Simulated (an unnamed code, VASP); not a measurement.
One calculation of Tl2H, two programs

```
Tl H
1.0
     0.00000    4.42356    4.42356
     4.42356    0.00000    4.42356
     4.42356    4.42356    0.00000
Tl H
4 2
Direct
  0.62500 0.62500 0.62500
  0.12500 0.62500 0.62500
  0.62500 0.62500 0.12500
  0.62500 0.12500 0.62500
  0.50000 0.50000 0.50000
  0.75000 0.75000 0.75000
```

Alike in both runs: task relaxation of cell and atoms; functional PBE; k mesh 4 × 4 × 4; occupations gaussian, width 0.1 eV; no spin polarisation.

```csv
,VASP,unnamed code
version,VASP 6.6.1,unnamed code
potentials or method,"VASP PAW PBE potentials, release 64 (Tl_d, H), cutoff 600 eV","scalar-relativistic, plane waves, PAW"
valence electrons in the cell,54,54
```

VASP gave:

| Item | Value |
| --- | --- |
| gap on the k mesh at the Fermi level, each at its own relaxed structure (eV) | none |
| relaxed volume (Å³/atom) | 47.31 |
| relaxed cell length with the largest relative difference (Å) | 7.377 |

Q: What did the unnamed code give for the same quantities?

A: gap on the k mesh at the Fermi level, each at its own relaxed structure (eV): none; relaxed volume (Å³/atom): 45.23; relaxed cell length with the largest relative difference (Å): 7.267.

A gap of «none» marks a metal or a gap that the smearing closes.

Neither program's run includes spin-orbit coupling. Noted on VASP's run: the volume moved by over 15 %.

Cost of the runs:

- unnamed code: 29 s of wall time on 1 thread of an Arm Neoverse V2, started by `dft run input.yaml --threads 1 --pin off --max-ram 2560MiB --backend cpu --events-out ev --progress --plain --runs-dir out`.

Each time is that of a single run on a host shared with other jobs, which can slow it. The unnamed code's time covers its whole relaxation, of 8 steps. The unnamed code was a development build.
